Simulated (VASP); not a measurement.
# SnO2 in VASP: a series of runs

SnO2 is run at these levels: PBE; tasks: single point.

Everything below comes from runs of VASP 6.6.1. Logs are shortened: lines on timing, memory, paths and dates and some standing lists are left out, and cuts for length are marked.

## (1) The cell of the first run

The cell holds a slab with vacuum, 6 atoms: a = 3.187 Å, b = 4.738 Å, c = 15.824 Å, α = 90.00°, β = 90.00°, γ = 90.00°.

## (2) Single point, PBE

INCAR reads:

```
  PREC = Accurate
  ENCUT = 520
  EDIFF = 1E-6
  ISMEAR = 1
  SIGMA = 0.1
  LREAL = F
  LASPH = T
  NELM = 120
  ALGO = Normal
  ISIF = 2
  LWAVE = F
  LCHARG = F
  LDIPOL = T
  IDIPOL = 3
  DIPOL = 0.5 0.5 0.504
  GGA = PE
  NBANDS = 35
  GGA_COMPAT = F
  NELMDL = -8
```

KPOINTS reads:

```
regular mesh
0
Gamma
  6 4 1
```

POSCAR reads:

```
SnO2
1.0
    3.1865000000      0.0000000000      0.0000000000
    0.0000000000      4.7380000000      0.0000000000
    0.0000000000      0.0000000000     15.8240398000
Sn O
2 4
Direct
    0.0000000000      0.0000000000      0.3791699260
    0.5000000000      0.5000000000      0.5288788518
    0.0000000000      0.3071000000      0.4711211482
    0.5000000000      0.1929000000      0.6208300740
    0.0000000000      0.6929000000      0.5866365554
    0.5000000000      0.8071000000      0.4369276296
```

Potentials or basis: VASP PAW PBE potentials, release 64 (Sn_d, O).

Started as:

```bash
$ cat potpaw_PBE.64/Sn_d/POTCAR potpaw_PBE.64/O/POTCAR > POTCAR
$ mpirun -np 1 vasp_std > vasp.out
```

OUTCAR:

```text
PREC = Accurate
   ENCUT = 520
   EDIFF = 1E-6
   ISMEAR = 1
   LREAL = F
   LASPH = T
   NELM = 120
   ISIF = 2
   GGA = PE
   NELMDL = -8

 ion  position               nearest neighbor table
   1  0.000  0.000  0.379-   6 2.05   6 2.05   3 2.06   2 3.71   2 3.71   2 3.71   2 3.71
   2  0.500  0.500  0.529-   5 2.05   5 2.05   3 2.05   3 2.05   4 2.06   6 2.06   1 3.71   1 3.71
                             1 3.71   1 3.71
   3  0.000  0.307  0.471-   2 2.05   2 2.05   1 2.06
   4  0.500  0.193  0.621-   2 2.06
   5  0.000  0.693  0.587-   2 2.05   2 2.05
   6  0.500  0.807  0.437-   1 2.05   1 2.05   2 2.06

  LATTYP: Found a simple orthorhombic cell.
 ALAT       =     3.1865000000
 B/A-ratio  =     1.4868978503
 C/A-ratio  =     4.9659625922

  Lattice vectors:

 A1 = (   3.1865000000,   0.0000000000,   0.0000000000)
 A2 = (   0.0000000000,   4.7380000000,   0.0000000000)
 A3 = (   0.0000000000,   0.0000000000,  15.8240398000)

Analysis of symmetry for initial positions (statically):
=====================================================================
 Subroutine PRICEL returns:
 Original cell was already a primitive cell.

 Routine SETGRP: Setting up the symmetry group for a
 simple orthorhombic supercell.

 Subroutine GETGRP returns: Found  2 space group operations
 (whereof  2 operations were pure point group operations)
 out of a pool of  8 trial point group operations.

The static configuration has the point symmetry C_1h.

Analysis of symmetry for dynamics (positions and initial velocities):
=====================================================================
 Subroutine PRICEL returns:
 Original cell was already a primitive cell.

 Routine SETGRP: Setting up the symmetry group for a
 simple orthorhombic supercell.

 Subroutine GETGRP returns: Found  2 space group operations
 (whereof  2 operations were pure point group operations)
 out of a pool of  8 trial point group operations.

The dynamic configuration has the point symmetry C_1h.

 Subroutine INISYM returns: Found  2 space group operations
 (whereof  2 operations are pure point group operations),
 and found     1 'primitive' translations

----------------------------------------------------------------------------------------

                                     Primitive cell

  volume of cell :     238.9056

  direct lattice vectors                    reciprocal lattice vectors
     3.186500000  0.000000000  0.000000000     0.313823945  0.000000000  0.000000000
     0.000000000  4.738000000  0.000000000     0.000000000  0.211059519  0.000000000
     0.000000000  0.000000000 15.824039800     0.000000000  0.000000000  0.063194988

  length of vectors
     3.186500000  4.738000000 15.824039800     0.313823945  0.211059519  0.063194988

  position of ions in fractional coordinates (direct lattice)
     0.000000000  0.000000000  0.379169926
     0.500000000  0.500000000  0.528878852
     0.000000000  0.307100000  0.471121148
     0.500000000  0.192900000  0.620830074
     0.000000000  0.692900000  0.586636555
     0.500000000  0.807100000  0.436927630

  ion indices of the primitive-cell ions
   primitive index   ion index
                 1           1
                 2           2
                 3           3
                 4           4
                 5           5
                 6           6

----------------------------------------------------------------------------------------

 KPOINTS: regular mesh

Automatic generation of k-mesh.
 Grid dimensions read from file:
 generate k-points for:    6    4    1

 Generating k-lattice:

  Cartesian coordinates                     Fractional coordinates (reciprocal lattice)
     0.052303991  0.000000000  0.000000000     0.166666667  0.000000000  0.000000000
     0.000000000  0.052764880  0.000000000     0.000000000  0.250000000  0.000000000
     0.000000000  0.000000000  0.063194988     0.000000000  0.000000000  1.000000000

  Length of vectors
     0.052303991  0.052764880  0.063194988

  Shift w.r.t. Gamma in fractional coordinates (k-lattice)
     0.000000000  0.000000000  0.000000000

 Subroutine IBZKPT returns following result:
 ===========================================

 Found     12 irreducible k-points:

 Following reciprocal coordinates:
            Coordinates               Weight
  0.000000  0.000000  0.000000      1.000000
  0.166667  0.000000  0.000000      2.000000
  0.333333  0.000000  0.000000      2.000000
  0.500000  0.000000  0.000000      1.000000
  0.000000  0.250000  0.000000      2.000000
  0.166667  0.250000  0.000000      4.000000
  0.333333  0.250000  0.000000      4.000000
  0.500000  0.250000  0.000000      2.000000
  0.000000  0.500000  0.000000      1.000000
  0.166667  0.500000  0.000000      2.000000
  0.333333  0.500000  0.000000      2.000000
  0.500000  0.500000  0.000000      1.000000
   k-points           NKPTS =     12   k-points in BZ     NKDIM =     12   number of bands    NBANDS=     35
   number of dos      NEDOS =    301   number of ions     NIONS =      6
   total plane-waves  NPLWV = 103680
   dimension x,y,z NGX =    24 NGY =   36 NGZ =  120
   dimension x,y,z NGXF=    48 NGYF=   72 NGZF=  240
   ions per type =               2   4
   NGX,Y,Z   is equivalent  to a cutoff of  12.52, 12.63, 12.61 a.u.
   NGXF,Y,Z  is equivalent  to a cutoff of  25.04, 25.26, 25.21 a.u.
 SYSTEM =  unknown system
   PREC   = accura    normal or accurate (medium, high low for compatibility)
   ISTART =      0    job   : 0-new  1-cont  2-samecut
   ICHARG =      2    charge: 1-file 2-atom 10-const
   ISPIN  =      1    spin polarized calculation?
   LNONCOLLINEAR =      F non collinear calculations
   LSORBIT =      F    spin-orbit coupling
   LASPH  =      T    aspherical Exc in radial PAW
   ENCUT  =  520.0 eV  38.22 Ry    6.18 a.u.   5.92  8.81 29.42*2*pi/ulx,y,z
   NELM   =    120;   NELMIN=  2; NELMDL= -8     # of ELM steps
   EDIFF  = 0.1E-05   stopping-criterion for ELM
   LREAL  =      F    real-space projection
   EDIFFG = 0.1E-04   stopping-criterion for IOM
   NSW    =      0    number of steps for IOM
   IBRION =     -1    ionic relax: 0-MD 1-quasi-New 2-CG
   NFREE  =      0    steps in history (QN), initial steepest desc. (CG)
   ISIF   =      2    stress and relaxation
   ISYM   =      2    0-nonsym 1-usesym 2-fastsym
   POTIM  = 0.5000    time-step for ionic-motion
   TEBEG  =    0.0;   TEEND  =   0.0 temperature during run
   PSTRESS=    0.0 pullay stress
   NELECT =      52.0000    total number of electrons
   NUPDOWN=      -1.0000    fix difference up-down
   EMIN   =  10.00;   EMAX   =-10.00  energy-range for DOS
   EFERMI =   0.00;   METHOD = LEGACY
   ISMEAR =     1;   SIGMA  =   0.10  broadening in eV -4-tet -1-fermi 0-gaus
   EFERMI_NEDOS =   21; number of points for ismear=-14 and -15
   IALGO  =     38    algorithm
   IMIX   =      4    mixing-type and parameters
     AMIX     =   0.40;   BMIX     =  1.00
     AMIX_MAG =   1.60;   BMIX_MAG =  1.00
  volume/ion in A,a.u.               =      39.82       268.70
  Fermi-wavevector in a.u.,A,eV,Ry     =   0.984768  1.860941 13.194489  0.969768
  Thomas-Fermi vector in A             =   2.116025
   LORBIT       =      0    0 simple, 1 ext, 2 COOP (PROOUT), +10 PAW based schemes
   GGA     = PE    functional components
   LHFCALC =     F    Hartree Fock is set to
   AEXX    =    0.0000 exact exchange contribution
   IVDW    =     0    specifies the selected vdW correction
   LEPSILON=     F    determine dielectric tensor
   LRPA    =     F    only Hartree local field effects (RPA)
 non-spin polarized calculation
 Methfessel and Paxton  Order N= 1 SIGMA  =   0.10
  energy-cutoff  :      520.00
  volume of cell :      238.91
 maximum number of plane-waves:      6496
 NGX is ok and might be reduce to    24

 number of electron      51.9999996 magnetization

 dipolmoment           0.000000      0.000000      0.365277 electrons x Angstroem

 Free energy of the ion-electron system (eV)
  ---------------------------------------------------
  ext. energy  EPLUGINS =         0.00000000
  ---------------------------------------------------
  free energy    TOTEN  =       -30.81453075 eV

  energy without entropy =      -30.81259987  energy(sigma->0) =      -30.81388712

 E-fermi :  -3.1304     XC(G=0):  -4.5113

 val. band max:       -3.1386964764   @ k =   0.3333   0.5000   0.0000
 cond. band min:      -3.1230397205   @ k =   0.5000   0.5000   0.0000
 fundamental gap:      0.0156567560
 Fermi energy:        -3.1304265742

 k-point     1 :       0.0000    0.0000    0.0000
  band No.  band energies     occupation
      1     -24.2608      2.00000
      2     -23.7355      2.00000
      3     -23.6579      2.00000
      4     -23.5360      2.00000
      5     -23.5195      2.00000
      6     -23.5124      2.00000
[... 27 lines left out ...]
     34       5.3338      0.00000
     35       6.1423      0.00000

 k-point     2 :       0.1667    0.0000    0.0000
  band No.  band energies     occupation
      1     -24.2389      2.00000
      2     -23.7737      2.00000
      3     -23.6658      2.00000
      4     -23.5489      2.00000
      5     -23.5267      2.00000
      6     -23.4349      2.00000
[... 27 lines left out ...]
     34       5.3511      0.00000
     35       5.7203      0.00000

 k-point     3 :       0.3333    0.0000    0.0000
  band No.  band energies     occupation
      1     -24.2730      2.00000
      2     -23.9511      2.00000
      3     -23.6016      2.00000
      4     -23.5795      2.00000
      5     -23.4987      2.00000
      6     -23.4963      2.00000
[... 27 lines left out ...]
     34       6.2481      0.00000
     35       6.7669      0.00000
[... 267 lines left out ...]
 k-point    11 :       0.3333    0.5000    0.0000
  band No.  band energies     occupation
      1     -24.2629      2.00000
      2     -23.9734      2.00000
      3     -23.6050      2.00000
      4     -23.5791      2.00000
      5     -23.5057      2.00000
      6     -23.4854      2.00000
[... 27 lines left out ...]
     34       5.7934      0.00000
     35       6.6886      0.00000

 k-point    12 :       0.5000    0.5000    0.0000
  band No.  band energies     occupation
      1     -24.3225      2.00000
      2     -24.0608      2.00000
      3     -23.6256      2.00000
      4     -23.5649      2.00000
      5     -23.5495      2.00000
      6     -23.4594      2.00000
[... 27 lines left out ...]
     34       6.6314      0.00000
     35       6.6803      0.00000

------------------------ aborting loop because EDIFF is reached ----------------------------------------

 vacuum level on the upper side and lower side of the slab       (xc-potential included)         2.025        -2.279

  FORCE on cell =-STRESS in cart. coord.  units (eV):
  Direction    XX          YY          ZZ          XY          YZ          ZX
  --------------------------------------------------------------------------------------
  -------------------------------------------------------------------------------------
  Total        5.2520809      2.7266353      3.5812704      0.0000000     -0.1471843      0.0000000
  in kB       35.2221326     18.2856872     24.0171436      0.0000000     -0.9870650      0.0000000
  external PRESSURE =      25.8416545 kB  Pullay stress =       0.0000000 kB

 VOLUME and BASIS-vectors are now :
 -----------------------------------------------------------------------------
  energy-cutoff  :      520.00
  volume of cell :      238.91
      direct lattice vectors                 reciprocal lattice vectors
     3.186500000  0.000000000  0.000000000     0.313823945  0.000000000  0.000000000
     0.000000000  4.738000000  0.000000000     0.000000000  0.211059519  0.000000000
     0.000000000  0.000000000 15.824039800     0.000000000  0.000000000  0.063194988

 POSITION                                       TOTAL-FORCE (eV/Angst)
 -----------------------------------------------------------------------------------
      0.00000      0.00000      6.00000         0.000000      0.400529     -0.326015
      1.59325      2.36900      8.36900         0.000000      0.197404      2.430427
      0.00000      1.45504      7.45504         0.000000     -0.590189     -1.726497
      1.59325      0.91396      9.82404         0.000000     -0.203215     -0.025238
      0.00000      3.28296      9.28296         0.000000      0.355266      0.344366
      1.59325      3.82404      6.91396         0.000000     -0.159796     -0.697042
 -----------------------------------------------------------------------------------
    total drift:                                0.000000      0.000082     -0.000386

  FREE ENERGIE OF THE ION-ELECTRON SYSTEM (eV)
  ---------------------------------------------------
  free  energy   TOTEN  =       -30.8145307495 eV

  energy  without entropy=      -30.8125998688  energy(sigma->0) =      -30.81388712

 vacuum level on the upper side and lower side of the slab         6.151         1.703
```

It took 6.7 min on 1 thread of Oxide Virtual Turin-like, shared host; peak memory 0.3 GiB.

Results:

| Item | Value |
| --- | --- |
| Free energy | -30.8145 eV |
| Largest force | 2.438 eV/Å |
| Band gap on the k mesh | zero (bands 26 and 27 overlap by 0.20 eV) |

Forces on the atoms (eV/Å):
```
Sn   0.000  0.401 -0.326
Sn   0.000  0.197  2.430
O    0.000 -0.590 -1.726
O    0.000 -0.203 -0.025
O    0.000  0.355  0.344
O    0.000 -0.160 -0.697
```

Caveat: spin-orbit coupling is left out, which moves the levels of the heavy elements.

## (3) Single point, PBE

INCAR reads:

```
SYSTEM = SnO2
PREC = Accurate
ENCUT = 520
EDIFF = 1E-6
ISMEAR = 1
SIGMA = 0.1
LREAL = .False.
LASPH = .True.
NELM = 120
ALGO = Normal
ISIF = 2
LWAVE = .False.
LCHARG = .True.
LDIPOL = .True.
IDIPOL = 3
DIPOL = 0.5 0.5 0.503
GGA = PE
LELF = .True.
LVHAR = .True.
LVACPOTAV = .True.
NBANDS = 64
GGA_COMPAT = .False.
NELMDL = -8
```

KPOINTS reads:

```
regular mesh
0
Gamma
  6 4 1
  0 0 0
```

POSCAR reads:

```
SnO2
1.0
    3.1865000000      0.0000000000      0.0000000000
    0.0000000000      4.7380000000      0.0000000000
    0.0000000000      0.0000000000     20.5620398000
Sn O
4 8
Direct
    0.0000000000      0.0000000000      0.2917998437
    0.5000000000      0.5000000000      0.4070121487
    0.0000000000      0.0000000000      0.5222244536
    0.5000000000      0.5000000000      0.6374367586
    0.0000000000      0.3071000000      0.3625632414
    0.5000000000      0.1929000000      0.4777755464
    0.0000000000      0.6929000000      0.4514610559
    0.5000000000      0.8071000000      0.3362487510
    0.0000000000      0.3071000000      0.5929878513
    0.5000000000      0.1929000000      0.7082001563
    0.0000000000      0.6929000000      0.6818856658
    0.5000000000      0.8071000000      0.5666733609
```

Potentials or basis: VASP PAW PBE potentials, release 64 (Sn_d, O).

Started as:

```bash
$ cat potpaw_PBE.64/Sn_d/POTCAR potpaw_PBE.64/O/POTCAR > POTCAR
$ mpirun -np 1 vasp_std > vasp.out
```

OUTCAR:

```text
SYSTEM = SnO2
   PREC = Accurate
   ENCUT = 520
   EDIFF = 1E-6
   ISMEAR = 1
   LREAL = .False.
   LASPH = .True.
   NELM = 120
   ISIF = 2
   GGA = PE
   NELMDL = -8

 ion  position               nearest neighbor table
   1  0.000  0.000  0.292-   8 2.05   8 2.05   5 2.06   2 3.71   2 3.71   2 3.71   2 3.71
   2  0.500  0.500  0.407-   7 2.05   7 2.05   5 2.05   5 2.05   6 2.06   8 2.06   3 3.71   3 3.71
                             3 3.71   3 3.71   1 3.71   1 3.71   1 3.71   1 3.71
   3  0.000  0.000  0.522-   6 2.05   6 2.05  12 2.05  12 2.05   9 2.06   7 2.06   2 3.71   2 3.71
                             2 3.71   2 3.71   4 3.71   4 3.71   4 3.71   4 3.71
   4  0.500  0.500  0.637-  11 2.05  11 2.05   9 2.05   9 2.05  10 2.06  12 2.06   3 3.71   3 3.71
                             3 3.71   3 3.71
   5  0.000  0.307  0.363-   2 2.05   2 2.05   1 2.06
   6  0.500  0.193  0.478-   3 2.05   3 2.05   2 2.06
   7  0.000  0.693  0.451-   2 2.05   2 2.05   3 2.06
   8  0.500  0.807  0.336-   1 2.05   1 2.05   2 2.06
   9  0.000  0.307  0.593-   4 2.05   4 2.05   3 2.06
  10  0.500  0.193  0.708-   4 2.06
  11  0.000  0.693  0.682-   4 2.05   4 2.05
  12  0.500  0.807  0.567-   3 2.05   3 2.05   4 2.06

[... 1009 lines left out ...]

  FORCE on cell =-STRESS in cart. coord.  units (eV):
  Direction    XX          YY          ZZ          XY          YZ          ZX
  --------------------------------------------------------------------------------------
  -------------------------------------------------------------------------------------
  Total       12.3358292      7.8607936      9.7279548      0.0000000      0.1515952      0.0000000
  in kB       63.6654416     40.5697004     50.2061535      0.0000000      0.7823855      0.0000000
  external PRESSURE =      51.4804319 kB  Pullay stress =       0.0000000 kB

 VOLUME and BASIS-vectors are now :
 -----------------------------------------------------------------------------
  energy-cutoff  :      520.00
  volume of cell :      310.44
      direct lattice vectors                 reciprocal lattice vectors
     3.186500000  0.000000000  0.000000000     0.313823945  0.000000000  0.000000000
     0.000000000  4.738000000  0.000000000     0.000000000  0.211059519  0.000000000
     0.000000000  0.000000000 20.562039800     0.000000000  0.000000000  0.048633307

 POSITION                                       TOTAL-FORCE (eV/Angst)
 -----------------------------------------------------------------------------------
      0.00000      0.00000      6.00000         0.000000      0.309302     -1.287720
      1.59325      2.36900      8.36900         0.000000     -0.007588      1.217722
      0.00000      0.00000     10.73800         0.000000      0.129847      0.933380
      1.59325      2.36900     13.10700         0.000000      0.188932      1.072007
      0.00000      1.45504      7.45504         0.000000     -0.142002     -0.583104
      1.59325      0.91396      9.82404         0.000000      0.401472     -0.762162
      0.00000      3.28296      9.28296         0.000000      0.109305     -0.201690
      1.59325      3.82404      6.91396         0.000000     -0.477159      0.016092
      0.00000      1.45504     12.19304         0.000000     -0.594782     -1.043641
      1.59325      0.91396     14.56204         0.000000     -0.255024      0.189108
      0.00000      3.28296     14.02096         0.000000      0.387540      0.718856
      1.59325      3.82404     11.65196         0.000000     -0.049844     -0.268849
 -----------------------------------------------------------------------------------
    total drift:                                0.000000      0.000265      0.001735

  FREE ENERGIE OF THE ION-ELECTRON SYSTEM (eV)
  ---------------------------------------------------
  free  energy   TOTEN  =       -67.7780692814 eV

  energy  without entropy=      -67.7819587178  energy(sigma->0) =      -67.77936576

 vacuum level on the upper side and lower side of the slab         8.463         4.177
```

OSZICAR:

```text
N       E                     dE             d eps       ncg     rms          rms(c)
DAV:   1     0.146586690645E+04    0.14659E+04   -0.49240E+04  1776   0.197E+03
DAV:   2     0.198934701264E+03   -0.12669E+04   -0.12191E+04  1784   0.613E+02
DAV:   3    -0.612313813150E+02   -0.26017E+03   -0.25549E+03  1744   0.245E+02
[... 33 lines left out ...]
DAV:  37    -0.677780528977E+02   -0.33294E-04   -0.17241E-05  1288   0.328E-02    0.156E-02
DAV:  38    -0.677780647767E+02   -0.11879E-04   -0.42944E-06  1456   0.130E-02    0.203E-02
DAV:  39    -0.677780666892E+02   -0.19125E-05   -0.96567E-07  1208   0.638E-03    0.176E-02
DAV:  40    -0.677780702878E+02   -0.35986E-05   -0.45026E-07  1144   0.611E-03    0.181E-02
DAV:  41    -0.677780683336E+02    0.19542E-05   -0.25174E-06  1144   0.166E-02    0.320E-03
DAV:  42    -0.677780692814E+02   -0.94774E-06   -0.50267E-07  1136   0.525E-03
   1 F= -.67778069E+02 E0= -.67779366E+02  d E =0.388944E-02
```

Run time: 26 min. Hardware: 1 thread of Oxide Virtual Turin-like, shared host; peak memory 0.41 GiB.

What came out:

```yaml
Free_energy: -67.7781 eV
Largest_force: 1.324 eV/Å
Band_gap_on_the_k_mesh: zero (bands 52 and 53 overlap by 0.22 eV)
```

Forces on the atoms (eV/Å):
```
Sn   0.000  0.309 -1.288
Sn   0.000 -0.008  1.218
Sn   0.000  0.130  0.933
Sn   0.000  0.189  1.072
O    0.000 -0.142 -0.583
O    0.000  0.401 -0.762
O    0.000  0.109 -0.202
O    0.000 -0.477  0.016
O    0.000 -0.595 -1.044
O    0.000 -0.255  0.189
O    0.000  0.388  0.719
O    0.000 -0.050 -0.269
```

Caveat: spin-orbit coupling is left out, which moves the levels of the heavy elements.

(Part 1 of 2 ends here.)

The gap in the log of VASP goes by the Fermi energy; the results here count the filled bands.